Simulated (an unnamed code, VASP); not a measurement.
**Two plane-wave programs on Ga3BAs2**

Contents of INCAR:

```
  ALGO = Normal
  EDIFF = 1E-7
  ENCUT = 520
  GGA = PE
  ISIF = 2
  ISMEAR = 0
  LASPH = T
  LCHARG = F
  LREAL = F
  LWAVE = F
  NBANDS = 35
  NELM = 60
  PREC = Accurate
  SIGMA = 0.1
```

File KPOINTS:

```
k-points
0
Gamma
  4 4 4
```

File POSCAR:

```
Ga3BAs2
1.0
   -2.6284216000      3.2555453700      3.4836617200
    2.6284216000     -3.2555453700      3.4836617200
    2.6284216000      3.2555453700     -3.4836617200
Ga B As
3 1 2
Direct
    0.7681473100      0.5000000000      0.2681473100
    0.2318526900      0.5000000000      0.7318526900
    0.0000000000      0.0000000000      0.0000000000
    0.5000000000      0.5000000000      0.0000000000
    0.2091743100      0.7091743100      0.5000000000
    0.7908256900      0.2908256900      0.5000000000
```

Input for the unnamed code:

```yaml
crystal:
  lattice:
    - [-2.6284216, 3.25554537, 3.48366172]
    - [2.6284216, -3.25554537, 3.48366172]
    - [2.6284216, 3.25554537, -3.48366172]
  atoms:
    - { symbol: Ga, position: [0.76814731, 0.5, 0.26814731] }
    - { symbol: Ga, position: [0.23185269, 0.5, 0.73185269] }
    - { symbol: Ga, position: [0.0, 0.0, 0.0] }
    - { symbol: B, position: [0.5, 0.5, 0.0] }
    - { symbol: As, position: [0.20917431, 0.70917431, 0.5] }
    - { symbol: As, position: [0.79082569, 0.29082569, 0.5] }
basis:
  ecutwfc: 420
kpoints:
  mp_grid: { grid: [4, 4, 4] }
hamiltonian:
  xc: pbe
scf:
  occupations: { method: gaussian, width: 0.1 }
  lower_state_search: "off"
output:
  forces: true
  stress: true
  eigenvalues: true
```

Alike in both runs: task single point; functional PBE; k mesh 4 × 4 × 4; occupations gaussian, width 0.1 eV; no spin polarisation.

|  | VASP | unnamed code |
| --- | --- | --- |
| version | VASP 6.6.1 | unnamed code |
| potentials or method | VASP PAW PBE potentials, release 64 (Ga_d, B, As) | scalar-relativistic, plane waves, PAW |
| plane-wave cutoff (eV) | 520 | 420 |
| valence electrons in the cell | 52 | 72 |

```csv
,VASP,unnamed code,unnamed code less VASP
gap on the k mesh at the Fermi level (eV),none,none,-
rms of the force components (eV/Å),2.671,2.626,-0.0453
```

Atom by atom the forces differ by 0.053 eV/Å (rms over components). A gap of «none» marks a metal or a gap that the smearing closes. VASP's potentials hold 52 valence electrons a cell and the unnamed code's 72, so a difference there can come from the potentials and not from the codes.

The k mesh is coarse, so the values compare programs but aren't converged.

How long it took:

- unnamed code: 7 s of wall time on 1 thread of an Intel Xeon at 2.7 GHz, started by `dft run input.yaml --threads 1 --pin off --max-ram 2560MiB --backend cpu --events-out ev --progress --plain --runs-dir out`.

Each run was timed once on a host shared with other jobs, which can slow it. A run may also have computed things that aren't shown. The unnamed code was a development build.
